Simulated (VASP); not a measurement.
Runs of VASP 6.6.1 on LaBi. The structure is that of space group Fm-3m (No. 225), or close to it. The cells are those of the table. 

```tsv
task	cell	gap on the mesh (eV)	pressure (GPa)
relaxation of cell and atoms	relaxed to 40 GPa from a = 4.646 Å, angles 60.0°, 2 atoms	none	40.0
single point	a = 3.983 Å, angles 60.0°, 2 atoms	none	60.2
single point	a = 4.101 Å, angles 60.0°, 2 atoms	none	(a)
single point	a = 4.271 Å, angles 60.0°, 2 atoms	none	20.0
```

Alike in all rows: level LDA; potentials or basis VASP PAW LDA potentials, release 64 (La, Bi_d); no spin polarisation; k mesh 6 × 6 × 6; cutoff (eV) 500; smearing fermi-dirac 0.1 eV.

Fill in the values left out.

(a) 40.2.

Caveats: spin-orbit coupling is left out, which moves the levels of the heavy elements; the cell stands under pressure (at least some runs); the cell is relaxed towards a set pressure, so the run minimises the enthalpy, not the energy (at least some runs).

A k mesh can miss the band edges, and the runs leave out spin-orbit coupling on Bi, La.

A gap of «none» marks levels without a gap at the run's occupations.

Wall-clock times with 2 atoms in the input: LDA single point (3 runs), 19 to 35 s each; LDA cell relaxation, 1.8 min. They ran on one MPI rank of Intel Xeon (Emerald Rapids) or Intel Xeon 8481C. Launch command: `mpirun -np 1 vasp_std > vasp.out`. Each time covers all that its run computed. The hosts were shared, so the times are rough.
